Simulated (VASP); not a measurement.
# C18N in VASP: single point with LDA

Aim: the single point of C18N with LDA.

Program: VASP 6.6.1. These are calculated values, not measurements. Logs are shortened: lines on timing, memory, paths and dates and some standing lists are left out, and cuts for length are marked.

## Step 1: The cell of the first run

The cell holds a slab with vacuum, 19 atoms: a = 7.398 Å, b = 7.398 Å, c = 11.000 Å, α = 90.00°, β = 90.00°, γ = 120.00°.

## Step 2: Single point, LDA, collinear spin, ferromagnetic start

Contents of INCAR:

```
SYSTEM = C18N
ALGO = Normal
EDIFF = 1E-7
ENCUT = 520
GGA = CA
ISIF = 2
ISMEAR = 0
ISPIN = 2
LASPH = .TRUE.
LCHARG = .FALSE.
LORBIT = 11
LREAL = Auto
LWAVE = .FALSE.
MAGMOM = 0 0 0 0 0 0 0 0 0 0 0 0 0 0 0 0 0 0 0.25
NBANDS = 58
NELM = 150
PREC = Accurate
SIGMA = 0.05
```

Contents of KPOINTS:

```
k-points
0
G
  2 2 1
  0 0 0
```

Contents of POSCAR:

```
C18N
1.0
    7.3980000000      0.0000000000      0.0000000000
   -3.6990000000      6.4068560000      0.0000000000
    0.0000000000      0.0000000000     11.0000000000
C N
18 1
Direct
    0.0030711264     -0.0102443383      0.0719100909
    0.2202959256      0.1057994748      0.0808973636
   -0.0134717691      0.3233159915      0.1079075455
    0.2180334333      0.4397248822      0.1059502727
   -0.0029763344      0.6609616324      0.0874384545
    0.2190018103      0.7737662591      0.0946328182
    0.3318055269     -0.0042510710      0.0875762727
    0.5514791488      0.1124130151      0.0888951818
    0.3276759203      0.3302264012      0.0920458182
    0.5492376036      0.4436001059      0.0880620000
    0.3306939286      0.6617871543      0.1050659091
    0.5527559733      0.7744932928      0.1057170000
    0.6688885620      0.0055805843      0.1069830000
    0.8911944837      0.1010615815      0.0819578182
    0.6601985531      0.3326628537      0.0841329091
    0.8802615500      0.4412960116      0.0888527273
    0.6626221804      0.6650948609      0.0920457273
    0.8870309527      0.7724941844      0.0808567273
    0.8574147636      1.1368457477      0.2090726364
```

Potentials or basis: VASP PAW LDA potentials, release 64 (C, N).

On the command line:

```sh
> cat potpaw_LDA.64/C/POTCAR potpaw_LDA.64/N/POTCAR > POTCAR
> mpirun -np 1 vasp_std > vasp.out
```

OUTCAR:

```text
SYSTEM = C18N
   EDIFF = 1E-7
   ENCUT = 520
   GGA = CA
   ISIF = 2
   ISMEAR = 0
   ISPIN = 2
   LASPH = .TRUE.
   LORBIT = 11
   LREAL = Auto
   NELM = 150
   PREC = Accurate

 ion  position               nearest neighbor table
   1  0.003  0.990  0.072-   2 1.40  18 1.40  14 1.43
   2  0.220  0.106  0.081-   1 1.40   7 1.42   9 1.44
   3  0.987  0.323  0.108-  16 1.45  14 1.46   4 1.48  19 1.65
   4  0.218  0.440  0.106-   9 1.41  11 1.42   3 1.48
   5  0.997  0.661  0.087-  16 1.41  18 1.42   6 1.42
   6  0.219  0.774  0.095-   7 1.42   5 1.42  11 1.44
   7  0.332  0.996  0.088-   8 1.41   2 1.42   6 1.42
   8  0.551  0.112  0.089-   7 1.41  15 1.41  13 1.45
   9  0.328  0.330  0.092-   4 1.41  10 1.42   2 1.44
  10  0.549  0.444  0.088-  17 1.42   9 1.42  15 1.42
  11  0.331  0.662  0.105-  12 1.42   4 1.42   6 1.44
  12  0.553  0.774  0.106-  17 1.41  11 1.42  13 1.48
  13  0.669  0.006  0.107-   8 1.45  14 1.46  12 1.48  19 1.67
  14  0.891  0.101  0.082-   1 1.43  13 1.46   3 1.46  19 1.47
  15  0.660  0.333  0.084-  16 1.41   8 1.41  10 1.42
  16  0.880  0.441  0.089-   5 1.41  15 1.41   3 1.45
  17  0.663  0.665  0.092-  12 1.41  10 1.42  18 1.44
  18  0.887  0.772  0.081-   1 1.40   5 1.42  17 1.44
  19  0.857  0.137  0.209-  14 1.47   3 1.65  13 1.67

  LATTYP: Found a hexagonal cell.
 ALAT       =     7.3980000000
 C/A-ratio  =     1.4868883482

  Lattice vectors:

 A1 = (   7.3980000000,   0.0000000000,   0.0000000000)
 A2 = (  -3.6990000000,   6.4068560000,   0.0000000000)
 A3 = (   0.0000000000,   0.0000000000,  11.0000000000)

Analysis of symmetry for initial positions (statically):
=====================================================================
 Subroutine PRICEL returns:
 Original cell was already a primitive cell.

 Routine SETGRP: Setting up the symmetry group for a
 hexagonal supercell.

 Subroutine GETGRP returns: Found  1 space group operations
 (whereof  1 operations were pure point group operations)
 out of a pool of 24 trial point group operations.

The static configuration has the point symmetry C_1 .

Analysis of symmetry for dynamics (positions and initial velocities):
=====================================================================
 Subroutine PRICEL returns:
 Original cell was already a primitive cell.

 Routine SETGRP: Setting up the symmetry group for a
 hexagonal supercell.

 Subroutine GETGRP returns: Found  1 space group operations
 (whereof  1 operations were pure point group operations)
 out of a pool of 24 trial point group operations.

The dynamic configuration has the point symmetry C_1 .

Analysis of structural, dynamic, and magnetic symmetry:
=====================================================================
 Subroutine PRICEL returns:
 Original cell was already a primitive cell.

 Routine SETGRP: Setting up the symmetry group for a
 hexagonal supercell.

 Subroutine GETGRP returns: Found  1 space group operations
 (whereof  1 operations were pure point group operations)
 out of a pool of 24 trial point group operations.

The overall configuration has the point symmetry C_1 .

 Subroutine INISYM returns: Found  1 space group operations
 (whereof  1 operations are pure point group operations),
 and found     1 'primitive' translations

----------------------------------------------------------------------------------------

                                     Primitive cell

  volume of cell :     521.3771

  direct lattice vectors                    reciprocal lattice vectors
     7.398000000  0.000000000  0.000000000     0.135171668  0.078041398  0.000000000
    -3.699000000  6.406856000  0.000000000     0.000000000  0.156082796  0.000000000
     0.000000000  0.000000000 11.000000000     0.000000000  0.000000000  0.090909091

  length of vectors
     7.398000000  7.398000054 11.000000000     0.156082797  0.156082796  0.090909091

  position of ions in fractional coordinates (direct lattice)
     0.003071126  0.989755662  0.071910091
     0.220295926  0.105799475  0.080897364
     0.986528231  0.323315992  0.107907545
     0.218033433  0.439724882  0.105950273
     0.997023666  0.660961632  0.087438455
     0.219001810  0.773766259  0.094632818
[... 11 lines left out ...]
     0.887030953  0.772494184  0.080856727
     0.857414764  0.136845748  0.209072636

  ion indices of the primitive-cell ions
   primitive index   ion index
                 1           1
                 2           2
                 3           3
                 4           4
                 5           5
                 6           6
[... 11 lines left out ...]
                18          18
                19          19

----------------------------------------------------------------------------------------

 KPOINTS: k-points

Automatic generation of k-mesh.
 Grid dimensions read from file:
 generate k-points for:    2    2    1

 Generating k-lattice:

  Cartesian coordinates                     Fractional coordinates (reciprocal lattice)
     0.067585834  0.039020699  0.000000000     0.500000000 -0.000000000  0.000000000
     0.000000000  0.078041398  0.000000000     0.000000000  0.500000000  0.000000000
     0.000000000  0.000000000  0.090909091     0.000000000  0.000000000  1.000000000

  Length of vectors
     0.078041399  0.078041398  0.090909091

  Shift w.r.t. Gamma in fractional coordinates (k-lattice)
     0.000000000  0.000000000  0.000000000

 Subroutine IBZKPT returns following result:
 ===========================================

 Found      4 irreducible k-points:

 Following reciprocal coordinates:
            Coordinates               Weight
  0.000000  0.000000  0.000000      1.000000
  0.500000 -0.000000  0.000000      1.000000
  0.000000  0.500000  0.000000      1.000000
  0.500000  0.500000  0.000000      1.000000
   k-points           NKPTS =      4   k-points in BZ     NKDIM =      4   number of bands    NBANDS=     58
   number of dos      NEDOS =    301   number of ions     NIONS =     19
   total plane-waves  NPLWV = 263424
   dimension x,y,z NGX =    56 NGY =   56 NGZ =   84
   dimension x,y,z NGXF=   112 NGYF=  112 NGZF=  168
   ions per type =              18   1
   NGX,Y,Z   is equivalent  to a cutoff of  12.58, 12.58, 12.70 a.u.
   NGXF,Y,Z  is equivalent  to a cutoff of  25.17, 25.17, 25.39 a.u.
 SYSTEM =  C18N
   PREC   = accura    normal or accurate (medium, high low for compatibility)
   ISTART =      0    job   : 0-new  1-cont  2-samecut
   ICHARG =      2    charge: 1-file 2-atom 10-const
   ISPIN  =      2    spin polarized calculation?
   LNONCOLLINEAR =      F non collinear calculations
   LSORBIT =      F    spin-orbit coupling
   LASPH  =      T    aspherical Exc in radial PAW
   ENCUT  =  520.0 eV  38.22 Ry    6.18 a.u.  13.76 13.76 20.45*2*pi/ulx,y,z
   NELM   =    150;   NELMIN=  2; NELMDL= -5     # of ELM steps
   EDIFF  = 0.1E-06   stopping-criterion for ELM
   LREAL  =      T    real-space projection
   EDIFFG = 0.1E-05   stopping-criterion for IOM
   NSW    =      0    number of steps for IOM
   IBRION =     -1    ionic relax: 0-MD 1-quasi-New 2-CG
   NFREE  =      0    steps in history (QN), initial steepest desc. (CG)
   ISIF   =      2    stress and relaxation
   ISYM   =      2    0-nonsym 1-usesym 2-fastsym
   POTIM  = 0.5000    time-step for ionic-motion
   TEBEG  =    0.0;   TEEND  =   0.0 temperature during run
   PSTRESS=    0.0 pullay stress
   NELECT =      77.0000    total number of electrons
   NUPDOWN=      -1.0000    fix difference up-down
   EMIN   =  10.00;   EMAX   =-10.00  energy-range for DOS
   EFERMI =   0.00;   METHOD = LEGACY
   ISMEAR =     0;   SIGMA  =   0.05  broadening in eV -4-tet -1-fermi 0-gaus
   EFERMI_NEDOS =   21; number of points for ismear=-14 and -15
   IALGO  =     38    algorithm
   IMIX   =      4    mixing-type and parameters
     AMIX     =   0.40;   BMIX     =  1.00
     AMIX_MAG =   1.60;   BMIX_MAG =  1.00
  volume/ion in A,a.u.               =      27.44       185.18
  Fermi-wavevector in a.u.,A,eV,Ry     =   0.865342  1.635259 10.188269  0.748817
  Thomas-Fermi vector in A             =   1.983571
   LORBIT       =     11    0 simple, 1 ext, 2 COOP (PROOUT), +10 PAW based schemes
   GGA     = CA    functional components
   LHFCALC =     F    Hartree Fock is set to
   AEXX    =    0.0000 exact exchange contribution
   IVDW    =     0    specifies the selected vdW correction
   LEPSILON=     F    determine dielectric tensor
   LRPA    =     F    only Hartree local field effects (RPA)
 spin polarized calculation
 Gauss-broadening in eV      SIGMA  =   0.05
  energy-cutoff  :      520.00
  volume of cell :      521.38
 maximum number of plane-waves:     14099
 NGX is ok and might be reduce to    56

 number of electron      76.9999997 magnetization       0.9989097

 Free energy of the ion-electron system (eV)
  ---------------------------------------------------
  ext. energy  EPLUGINS =         0.00000000
  ---------------------------------------------------
  free energy    TOTEN  =      -185.14948097 eV

  energy without entropy =     -185.14935591  energy(sigma->0) =     -185.14941844

 E-fermi :  -1.8836     XC(G=0):  -4.1954

 val. band max:       -1.9846531799   @ k =   0.5000   0.5000   0.0000
 cond. band min:      -1.7791642013   @ k =   0.5000  -0.0000   0.0000
 fundamental gap:      0.2054889787
 Fermi energy:        -1.8835653164

 spin component 1

 k-point     1 :       0.0000    0.0000    0.0000
  band No.  band energies     occupation
      1     -23.2460      1.00000
      2     -20.6026      1.00000
      3     -18.8494      1.00000
      4     -18.7505      1.00000
      5     -18.7083      1.00000
      6     -18.6476      1.00000
[... 42 lines left out ...]
     49       4.0934      0.00000
     50       4.2216      0.00000
[... 157 lines left out ...]
     49       4.0299      0.00000
     50       4.2994      0.00000
 Fermi energy:        -1.8835653164

 spin component 2

 k-point     1 :       0.0000    0.0000    0.0000
  band No.  band energies     occupation
      1     -23.1501      1.00000
      2     -20.5411      1.00000
      3     -18.7956      1.00000
      4     -18.6732      1.00000
      5     -18.6412      1.00000
      6     -18.5843      1.00000
[... 42 lines left out ...]
     49       4.1125      0.00000
     50       4.3401      0.00000
[... 157 lines left out ...]
     49       4.0581      0.00000
     50       4.3493      0.00000
 [bands above 50 left out]

------------------------ aborting loop because EDIFF is reached ----------------------------------------

  FORCE on cell =-STRESS in cart. coord.  units (eV):
  Direction    XX          YY          ZZ          XY          YZ          ZX
  --------------------------------------------------------------------------------------
  -------------------------------------------------------------------------------------
  Total       -3.5348049    -10.9715607      0.1361459     -6.4530075      0.0749750      0.0180132
  in kB      -10.8623565    -33.7152992      0.4183724    -19.8299116      0.2303960      0.0553539
  external PRESSURE =     -14.7197611 kB  Pullay stress =       0.0000000 kB

 VOLUME and BASIS-vectors are now :
 -----------------------------------------------------------------------------
  energy-cutoff  :      520.00
  volume of cell :      521.38
      direct lattice vectors                 reciprocal lattice vectors
     7.398000000  0.000000000  0.000000000     0.135171668  0.078041398  0.000000000
    -3.699000000  6.406856000  0.000000000     0.000000000  0.156082796  0.000000000
     0.000000000  0.000000000 11.000000000     0.000000000  0.000000000  0.090909091

 POSITION                                       TOTAL-FORCE (eV/Angst)
 -----------------------------------------------------------------------------------
     -3.63839      6.34122      0.79101        -0.007445     -0.003492     -0.043136
      1.23840      0.67784      0.88987        -0.005586      0.008715     -0.008726
      6.10239      2.07144      1.18698         0.012820      0.060227     -0.011883
     -0.01353      2.81725      1.16545        -0.011789     -0.001730      0.022606
      4.93108      4.23469      0.96182         0.002526     -0.012026      0.012443
     -1.24199      4.95741      1.04096        -0.003431     -0.009277      0.011465
[... 11 lines left out ...]
      3.70480      4.94926      0.88942        -0.010364     -0.003425     -0.020576
      5.83696      0.87675      2.29980         0.020104      0.047903      0.205416
 -----------------------------------------------------------------------------------
    total drift:                                0.014669     -0.005327     -0.008510

  FREE ENERGIE OF THE ION-ELECTRON SYSTEM (eV)
  ---------------------------------------------------
  free  energy   TOTEN  =      -185.1494809739 eV

  energy  without entropy=     -185.1493559125  energy(sigma->0) =     -185.14941844

 total charge

# of ion       s       p       d       tot
------------------------------------------
    1        0.863   1.814   0.000   2.677
    2        0.853   1.801   0.000   2.654
    3        0.828   1.736   0.000   2.564
    4        0.845   1.769   0.000   2.614
    5        0.855   1.798   0.000   2.653
    6        0.849   1.784   0.000   2.633
[... 11 lines left out ...]
   18        0.853   1.801   0.000   2.654
   19        1.313   2.281   0.000   3.594
--------------------------------------------------
tot         16.612  34.446   0.000  51.058

 magnetization (x)

# of ion       s       p       d       tot
------------------------------------------
    1       -0.001  -0.015   0.000  -0.016
    2        0.002   0.054   0.000   0.057
    3       -0.001  -0.008   0.000  -0.009
    4        0.003   0.066   0.000   0.069
    5       -0.002  -0.016   0.000  -0.018
    6        0.003   0.074   0.000   0.077
[... 11 lines left out ...]
   18        0.002   0.055   0.000   0.057
   19        0.003   0.128   0.000   0.130
--------------------------------------------------
tot          0.012   0.550   0.000   0.562
```

Wall time 6.1 min (1 thread of AMD EPYC 9R45 (Zen 5), shared host); peak memory 0.5 GiB.

What came out:

```
Free energy                                           : -185.1495 eV
Largest force                                         : 0.212 eV/Å
Band gap on the k mesh                                : 0.21 eV (least direct gap 0.28 eV)
Net moment                                            : 1.00 μB per cell
Site moments                                          : C -0.02, +0.06, -0.01, +0.07, +0.08, +0.10, +0.01, +0.03 (each value once); N +0.13 μB
Valence electrons inside the program's atomic spheres : C 2.68, 2.65, 2.56, 2.61, 2.63, 2.62, 2.67, 2.66 (each value once); N 3.59
```

Forces on the atoms (eV/Å):
```
C   -0.007 -0.003 -0.043
C   -0.006  0.009 -0.009
C    0.013  0.060 -0.012
C   -0.012 -0.002  0.023
C    0.003 -0.012  0.012
C   -0.003 -0.009  0.011
C    0.000 -0.009  0.001
C    0.000 -0.001 -0.002
C   -0.004 -0.014  0.012
C   -0.001 -0.001  0.010
C    0.000 -0.003  0.015
C   -0.003  0.010 -0.001
C   -0.045 -0.026 -0.022
C    0.057 -0.038 -0.199
C   -0.004  0.000  0.011
C    0.003 -0.004  0.014
C    0.000  0.000 -0.007
C   -0.010 -0.003 -0.021
N    0.020  0.048  0.205
```

Caveat: the k points lie up to 0.49 Å⁻¹ apart; there is no dipole correction, which matters where the two faces differ.
